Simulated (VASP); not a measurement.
# K (P6_3/mmc) in VASP: notebook

K is run at these levels: PBE; tasks: single point.

Program: VASP 6.6.1. These are calculated values, not measurements. Logs are shortened: lines on timing, memory, paths and dates and some standing lists are left out, and cuts for length are marked.

## Step 1: The cell of the first run

The structure is hexagonal, space group P6_3/mmc (No. 194). The conventional cell has a = 3.613 Å, b = 3.613 Å, c = 11.742 Å, α = 90.00°, β = 90.00°, γ = 120.00°. K (site symmetry -3m) has 12 K at 3.60 to 3.61 Å within 4.7 Å. K (site symmetry -6m2) has 12 K at 3.60 to 3.61 Å within 4.7 Å.

This isn't the form of K at room conditions, which is bcc.

## Step 2: Single point, PBE

Contents of INCAR:

```
ALGO = Normal ; EDIFF = 1E-6
ENCUT = 520 ; GGA = PE
ISIF = 2 ; ISMEAR = -1
LASPH = T ; LCHARG = F
LREAL = F ; LWAVE = F
NBANDS = 26 ; NELM = 80
PREC = Accurate ; SIGMA = 0.1
```

Contents of KPOINTS:

```
k-points
0
Gamma
  8 8 3
```

Contents of POSCAR:

```
K
1.0
    3.6129155327      0.0000000000      0.0000000000
   -1.8064577664      3.1288766331      0.0000000000
    0.0000000000      0.0000000000     11.7419754814
K
4
Direct
    0.0000000000      0.0000000000      0.0000000000
    0.0000000000      0.0000000000      0.5000000000
    0.3333333333      0.6666666667      0.2500000000
    0.6666666667      0.3333333333      0.7500000000
```

Potentials or basis: VASP PAW PBE potentials, release 64 (K_sv).

Command:

```console
$ cat potpaw_PBE.64/K_sv/POTCAR > POTCAR
$ mpirun -np 1 vasp_std > vasp.out
```

OUTCAR:

```text
EDIFF = 1E-6
   ENCUT = 520
   GGA = PE
   ISIF = 2
   ISMEAR = -1
   LASPH = T
   LREAL = F
   NELM = 80
   PREC = Accurate

 ion  position               nearest neighbor table
   1  0.000  0.000  0.000-   3 3.60   4 3.60   4 3.60   3 3.60   4 3.60   3 3.60
   2  0.000  0.000  0.500-   3 3.60   4 3.60   4 3.60   3 3.60   4 3.60   3 3.60
   3  0.333  0.667  0.250-   1 3.60   2 3.60   1 3.60   2 3.60   1 3.60   2 3.60
   4  0.667  0.333  0.750-   1 3.60   2 3.60   1 3.60   2 3.60   1 3.60   2 3.60

  LATTYP: Found a hexagonal cell.
 ALAT       =     3.6129155327
 C/A-ratio  =     3.2500000000

  Lattice vectors:

 A1 = (   3.6129155327,   0.0000000000,   0.0000000000)
 A2 = (  -1.8064577664,   3.1288766331,   0.0000000000)
 A3 = (   0.0000000000,   0.0000000000,  11.7419754814)

Analysis of symmetry for initial positions (statically):
=====================================================================
 Subroutine PRICEL returns:
 Original cell was already a primitive cell.

 Routine SETGRP: Setting up the symmetry group for a
 hexagonal supercell.

 Subroutine GETGRP returns: Found 24 space group operations
 (whereof 12 operations were pure point group operations)
 out of a pool of 24 trial point group operations.

The static configuration has the point symmetry D_3d.
 The point group associated with its full space group is D_6h.

Analysis of symmetry for dynamics (positions and initial velocities):
=====================================================================
 Subroutine PRICEL returns:
 Original cell was already a primitive cell.

 Routine SETGRP: Setting up the symmetry group for a
 hexagonal supercell.

 Subroutine GETGRP returns: Found 24 space group operations
 (whereof 12 operations were pure point group operations)
 out of a pool of 24 trial point group operations.

The dynamic configuration has the point symmetry D_3d.
 The point group associated with its full space group is D_6h.

 Subroutine INISYM returns: Found 24 space group operations
 (whereof 12 operations are pure point group operations),
 and found     1 'primitive' translations

----------------------------------------------------------------------------------------

                                     Primitive cell

  volume of cell :     132.7356

  direct lattice vectors                    reciprocal lattice vectors
     3.612915533  0.000000000  0.000000000     0.276784771  0.159801762  0.000000000
    -1.806457766  3.128876633  0.000000000     0.000000000  0.319603525  0.000000000
     0.000000000  0.000000000 11.741975481     0.000000000  0.000000000  0.085164545

  length of vectors
     3.612915533  3.612915533 11.741975481     0.319603525  0.319603525  0.085164545

  position of ions in fractional coordinates (direct lattice)
     0.000000000  0.000000000  0.000000000
     0.000000000  0.000000000  0.500000000
     0.333333333  0.666666667  0.250000000
     0.666666667  0.333333333  0.750000000

  ion indices of the primitive-cell ions
   primitive index   ion index
                 1           1
                 2           2
                 3           3
                 4           4

----------------------------------------------------------------------------------------

 KPOINTS: k-points

Automatic generation of k-mesh.
 Grid dimensions read from file:
 generate k-points for:    8    8    3

 Generating k-lattice:

  Cartesian coordinates                     Fractional coordinates (reciprocal lattice)
     0.034598096  0.019975220  0.000000000     0.125000000  0.000000000  0.000000000
     0.000000000  0.039950441  0.000000000     0.000000000  0.125000000  0.000000000
     0.000000000  0.000000000  0.028388182     0.000000000  0.000000000  0.333333333

  Length of vectors
     0.039950441  0.039950441  0.028388182

  Shift w.r.t. Gamma in fractional coordinates (k-lattice)
     0.000000000  0.000000000  0.000000000

 Subroutine IBZKPT returns following result:
 ===========================================

 Found     20 irreducible k-points:

 Following reciprocal coordinates:
            Coordinates               Weight
  0.000000  0.000000  0.000000      1.000000
  0.125000 -0.000000  0.000000      6.000000
  0.250000 -0.000000  0.000000      6.000000
  0.375000  0.000000  0.000000      6.000000
  0.500000 -0.000000  0.000000      3.000000
  0.125000  0.125000  0.000000      6.000000
[... 12 lines left out ...]
  0.250000  0.250000  0.333333     12.000000
  0.375000  0.250000  0.333333     12.000000
   k-points           NKPTS =     20   k-points in BZ     NKDIM =     20   number of bands    NBANDS=     26
   number of dos      NEDOS =    301   number of ions     NIONS =      4
   total plane-waves  NPLWV =  70560
   dimension x,y,z NGX =    28 NGY =   28 NGZ =   90
   dimension x,y,z NGXF=    56 NGYF=   56 NGZF=  180
   ions per type =               4
   NGX,Y,Z   is equivalent  to a cutoff of  12.88, 12.88, 12.74 a.u.
   NGXF,Y,Z  is equivalent  to a cutoff of  25.77, 25.77, 25.48 a.u.
 SYSTEM =  unknown system
   PREC   = accura    normal or accurate (medium, high low for compatibility)
   ISTART =      0    job   : 0-new  1-cont  2-samecut
   ICHARG =      2    charge: 1-file 2-atom 10-const
   ISPIN  =      1    spin polarized calculation?
   LNONCOLLINEAR =      F non collinear calculations
   LSORBIT =      F    spin-orbit coupling
   LASPH  =      T    aspherical Exc in radial PAW
   ENCUT  =  520.0 eV  38.22 Ry    6.18 a.u.   6.72  6.72 21.83*2*pi/ulx,y,z
   NELM   =     80;   NELMIN=  2; NELMDL= -5     # of ELM steps
   EDIFF  = 0.1E-05   stopping-criterion for ELM
   LREAL  =      F    real-space projection
   EDIFFG = 0.1E-04   stopping-criterion for IOM
   NSW    =      0    number of steps for IOM
   IBRION =     -1    ionic relax: 0-MD 1-quasi-New 2-CG
   NFREE  =      0    steps in history (QN), initial steepest desc. (CG)
   ISIF   =      2    stress and relaxation
   ISYM   =      2    0-nonsym 1-usesym 2-fastsym
   POTIM  = 0.5000    time-step for ionic-motion
   TEBEG  =    0.0;   TEEND  =   0.0 temperature during run
   PSTRESS=    0.0 pullay stress
   NELECT =      36.0000    total number of electrons
   NUPDOWN=      -1.0000    fix difference up-down
   EMIN   =  10.00;   EMAX   =-10.00  energy-range for DOS
   EFERMI =   0.00;   METHOD = LEGACY
   ISMEAR =    -1;   SIGMA  =   0.10  broadening in eV -4-tet -1-fermi 0-gaus
   EFERMI_NEDOS =   21; number of points for ismear=-14 and -15
   IALGO  =     38    algorithm
   IMIX   =      4    mixing-type and parameters
     AMIX     =   0.40;   BMIX     =  1.00
     AMIX_MAG =   1.60;   BMIX_MAG =  1.00
  volume/ion in A,a.u.               =      33.18       223.94
  Fermi-wavevector in a.u.,A,eV,Ry     =   1.059692  2.002528 15.278638  1.122948
  Thomas-Fermi vector in A             =   2.195047
   LORBIT       =      0    0 simple, 1 ext, 2 COOP (PROOUT), +10 PAW based schemes
   GGA     = PE    functional components
   LHFCALC =     F    Hartree Fock is set to
   AEXX    =    0.0000 exact exchange contribution
   IVDW    =     0    specifies the selected vdW correction
   LEPSILON=     F    determine dielectric tensor
   LRPA    =     F    only Hartree local field effects (RPA)
 non-spin polarized calculation
  energy-cutoff  :      520.00
  volume of cell :      132.74
 maximum number of plane-waves:      3607
 NGX is ok and might be reduce to    28

 number of electron      35.9999999 magnetization

 Free energy of the ion-electron system (eV)
  ---------------------------------------------------
  ext. energy  EPLUGINS =         0.00000000
  ---------------------------------------------------
  free energy    TOTEN  =        -0.86433558 eV

  energy without entropy =       -0.73488124  energy(sigma->0) =       -0.79960841

 E-fermi :   2.6478     XC(G=0):  -8.0167

 val. band max:        2.6329155966   @ k =   0.0000   0.0000   0.0000
 cond. band min:       2.6596605446   @ k =   0.3750   0.1250   0.3333
 fundamental gap:      0.0267449480
 Fermi energy:         2.6477809618

 k-point     1 :       0.0000    0.0000    0.0000
  band No.  band energies     occupation
      1     -29.6610      2.00000
      2     -29.6040      2.00000
      3     -29.6013      2.00000
      4     -29.5433      2.00000
      5     -13.5947      2.00000
      6     -13.2065      2.00000
[... 18 lines left out ...]
     25       6.8750      0.00000
     26       7.0168      0.00000

 k-point     2 :       0.1250   -0.0000    0.0000
  band No.  band energies     occupation
      1     -29.6462      2.00000
      2     -29.5930      2.00000
      3     -29.5904      2.00000
      4     -29.5364      2.00000
      5     -13.5530      2.00000
      6     -13.2200      2.00000
[... 18 lines left out ...]
     25       6.4998      0.00000
     26       6.5724      0.00000

 k-point     3 :       0.2500   -0.0000    0.0000
  band No.  band energies     occupation
      1     -29.6087      2.00000
      2     -29.5665      2.00000
      3     -29.5638      2.00000
      4     -29.5211      2.00000
      5     -13.4457      2.00000
      6     -13.3213      2.00000
[... 18 lines left out ...]
     25       5.6732      0.00000
     26       5.7011      0.00000

 k-point     4 :       0.3750    0.0000    0.0000
  band No.  band energies     occupation
      1     -29.5669      2.00000
      2     -29.5397      2.00000
      3     -29.5370      2.00000
      4     -29.5097      2.00000
      5     -13.4966      2.00000
      6     -13.4817      2.00000
[... 18 lines left out ...]
     25       5.5155      0.00000
     26       5.6641      0.00000
[... 380 lines left out ...]
      1     -29.5439      2.00000
      2     -29.5369      2.00000
      3     -29.5176      2.00000
      4     -29.5106      2.00000
      5     -13.5075      2.00000
      6     -13.4869      2.00000
[... 18 lines left out ...]
     25       5.3889      0.00000
     26       5.6074      0.00000

 k-point    19 :       0.2500    0.2500    0.3333
  band No.  band energies     occupation
      1     -29.5441      2.00000
      2     -29.5371      2.00000
      3     -29.5174      2.00000
      4     -29.5104      2.00000
      5     -13.4274      2.00000
      6     -13.4220      2.00000
[... 18 lines left out ...]
     25       5.2741      0.00000
     26       5.4908      0.00000

 k-point    20 :       0.3750    0.2500    0.3333
  band No.  band energies     occupation
      1     -29.5264      2.00000
      2     -29.5235      2.00000
      3     -29.5152      2.00000
      4     -29.5124      2.00000
      5     -13.4427      2.00000
      6     -13.4283      2.00000
[... 18 lines left out ...]
     25       5.0527      0.00000
     26       5.3172      0.00000

------------------------ aborting loop because EDIFF is reached ----------------------------------------

  FORCE on cell =-STRESS in cart. coord.  units (eV):
  Direction    XX          YY          ZZ          XY          YZ          ZX
  --------------------------------------------------------------------------------------
  -------------------------------------------------------------------------------------
  Total       10.0708219     10.0708219     10.0329687     -0.0000000     -0.0000000      0.0000000
  in kB      121.5592698    121.5592698    121.1023644     -0.0000000     -0.0000000      0.0000000
  external PRESSURE =     121.4069680 kB  Pullay stress =       0.0000000 kB

 VOLUME and BASIS-vectors are now :
 -----------------------------------------------------------------------------
  energy-cutoff  :      520.00
  volume of cell :      132.74
      direct lattice vectors                 reciprocal lattice vectors
     3.612915533  0.000000000  0.000000000     0.276784771  0.159801762  0.000000000
    -1.806457766  3.128876633  0.000000000     0.000000000  0.319603525  0.000000000
     0.000000000  0.000000000 11.741975481     0.000000000  0.000000000  0.085164545

 POSITION                                       TOTAL-FORCE (eV/Angst)
 -----------------------------------------------------------------------------------
      0.00000      0.00000      0.00000        -0.000000      0.000000      0.000000
      0.00000      0.00000      5.87099         0.000000      0.000000      0.000000
     -0.00000      2.08592      2.93549         0.000000      0.000000     -0.000000
      1.80646      1.04296      8.80648        -0.000000     -0.000000      0.000000
 -----------------------------------------------------------------------------------
    total drift:                                0.000000     -0.000000      0.000000

  FREE ENERGIE OF THE ION-ELECTRON SYSTEM (eV)
  ---------------------------------------------------
  free  energy   TOTEN  =        -0.8643355766 eV

  energy  without entropy=       -0.7348812410  energy(sigma->0) =       -0.79960841
```

Run time: 39 s. Hardware: 1 thread of Intel Xeon 6975P-C (Granite Rapids), shared host; peak memory 0.25 GiB.

What came out:

```yaml
Free_energy: -0.8643 eV
Pressure: 12.1 GPa
Band_gap_on_the_k_mesh: zero (bands 18 and 19 overlap by 2.73 eV)
```

Levels at points of the mesh, in eV from the Fermi level:
| k point | band 16 | band 17 | band 18 | band 19 | band 20 | band 21 |
| --- | --- | --- | --- | --- | --- | --- |
| (0.00, 0.00, 0.00) | -15.43 | -3.36 | -1.97 | -1.97 | -0.01 | 1.52 |
| (0.50, 0.00, 0.00) | -15.52 | -0.02 | -0.02 | 0.28 | 0.39 | 1.19 |

Caveat: the cell stands under pressure.

(Continued in part 2 of 2.)

The gap in the log of VASP goes by the Fermi energy; the results here count the filled bands.